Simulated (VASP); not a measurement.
Input of a VASP 6.6.1 run:

Contents of INCAR:

```
SYSTEM = TiSi2
ALGO = Normal ; EDIFF = 1E-6
ENCUT = 520 ; GGA = PE
ISIF = 2 ; ISMEAR = -1
LASPH = .TRUE. ; LCHARG = .FALSE.
LREAL = .FALSE. ; LWAVE = .FALSE.
NBANDS = 29 ; NELM = 60
PREC = Accurate ; SIGMA = 0.08
```

Contents of KPOINTS:

```
k-points
0
G
  8 8 8
  0 0 0
```

File POSCAR:

```
TiSi2
1.0
    0.0000000000      4.0356400000      4.2615000000
    2.3387700000      0.0000000000      4.2615000000
    2.3387700000      4.0356400000      0.0000000000
Ti Si
2 4
Direct
    0.7500000000      0.7500000000      0.7500000000
    0.5000000000      0.5000000000      0.5000000000
    0.0830000000      0.4170000000      0.0830000000
    0.4170000000      0.0830000000      0.4170000000
    0.1670000000      0.8330000000      0.1670000000
    0.8330000000      0.1670000000      0.8330000000
```

Potentials or basis: VASP PAW PBE potentials, release 64 (Ti_sv, Si).

Run with:

```console
$ cat potpaw_PBE.64/Ti_sv/POTCAR potpaw_PBE.64/Si/POTCAR > POTCAR
$ mpirun -np 1 vasp_std > vasp.out
```

Q: Estimate the band gap on the k mesh.

A: Zero (bands 20 and 21 overlap by 1.91 eV).

Q: Predict the largest force.

A: 0.246 eV/Å.

Q: Predict the pressure.

A: 8.5 GPa.

Stress tensor (GPa, compression positive):
```
11.09  0.00  0.00
 0.00 10.13  0.00
 0.00  0.00  4.30
```

Caveat: the cell differs from its parent crystal (equal xx and yy strain of -2 %); the stress differs along the axes, from 4 to 11 GPa.

Cost: a run of the PBE single point behind this (6 atoms in its input) took 5.5 min of wall time on one MPI rank of Intel Xeon Platinum 8488C (Sapphire Rapids). The host was shared with other jobs.
